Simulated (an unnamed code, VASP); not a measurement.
One calculation of Mg2CdSe3, two programs

File INCAR:

```
SYSTEM = Mg2CdSe3
PREC = Accurate ; ENCUT = 600
EDIFF = 1E-6 ; ISMEAR = 0
SIGMA = 0.1 ; LREAL = .FALSE.
LASPH = .TRUE. ; NELM = 80
ALGO = Normal ; ISIF = 3
LWAVE = .FALSE. ; LCHARG = .FALSE.
GGA = PE ; IBRION = 2
NSW = 90 ; EDIFFG = -0.04
```

Contents of KPOINTS:

```
regular mesh
0
G
  6 6 6
  0 0 0
```

The input POSCAR:

```
Mg2CdSe3
1.0
   -2.0337953500      2.0337953500      8.6286629100
    2.0337953500     -2.0337953500      8.6286629100
    2.0337953500      2.0337953500     -8.6286629100
Mg Cd Se
2 1 3
Direct
    0.8333333300      0.8333333300      0.0000000000
    0.1666666700      0.1666666700      0.0000000000
    0.5000000000      0.5000000000      0.0000000000
    0.0000000000      0.0000000000      0.0000000000
    0.6666666700      0.6666666700      0.0000000000
    0.3333333300      0.3333333300      0.0000000000
```

Input for the unnamed code:

```yaml
crystal:
  lattice:
    - [-2.03379535, 2.03379535, 8.62866291]
    - [2.03379535, -2.03379535, 8.62866291]
    - [2.03379535, 2.03379535, -8.62866291]
  atoms:
    - { symbol: Mg, position: [0.83333333, 0.83333333, 0.0] }
    - { symbol: Mg, position: [0.16666667, 0.16666667, 0.0] }
    - { symbol: Cd, position: [0.5, 0.5, 0.0] }
    - { symbol: Se, position: [0.0, 0.0, 0.0] }
    - { symbol: Se, position: [0.66666667, 0.66666667, 0.0] }
    - { symbol: Se, position: [0.33333333, 0.33333333, 0.0] }
basis:
  ecutwfc: 420
kpoints:
  mp_grid: { grid: [6, 6, 6] }
hamiltonian:
  xc: pbe
scf:
  occupations: { method: gaussian, width: 0.1 }
  lower_state_search: "off"
output:
  forces: true
  stress: true
  eigenvalues: true
relax:
  adjacent_minimum: "off"
  f_tol: 0.04
  max_steps: 70
  cell: { stress_tol: 0.4 }
```

Alike in both runs: task relaxation of cell and atoms; functional PBE; k mesh 6 × 6 × 6; occupations gaussian, width 0.1 eV; no spin polarisation.

```csv
,VASP,unnamed code
version,VASP 6.6.1,unnamed code
potentials or method,"VASP PAW PBE potentials, release 64 (Mg, Cd, Se)","scalar-relativistic, plane waves, PAW"
plane-wave cutoff (eV),600,420
valence electrons in the cell,34,88
```

|  | VASP | unnamed code | unnamed code less VASP |
| --- | --- | --- | --- |
| gap on the k mesh at the Fermi level, each at its own relaxed structure (eV) | 0.59 | 0.61 | +0.027 |
| relaxed volume (Å³/atom) | 21.92 | 21.93 | +0.017 |
| relaxed length of the cell vector where the two differ most in proportion (Å) | 8.857 | 8.855 | -0.0027 |

VASP's potentials hold 34 valence electrons a cell and the unnamed code's 88, so a difference there can come from the potentials and not from the codes.

How long it took:

- unnamed code: 72 s of wall time on 1 thread of an Intel Xeon Platinum 8259CL (Skylake/Cascade Lake), started by `dft run input.yaml --threads 1 --pin off --max-ram 2560MiB --backend cpu --events-out ev --progress --plain --runs-dir out`.

Each time is that of a single run on a host shared with other jobs, which can slow it. The unnamed code's time covers its whole relaxation, of 5 steps. The unnamed code was a development build. These times show the scale of the cost.
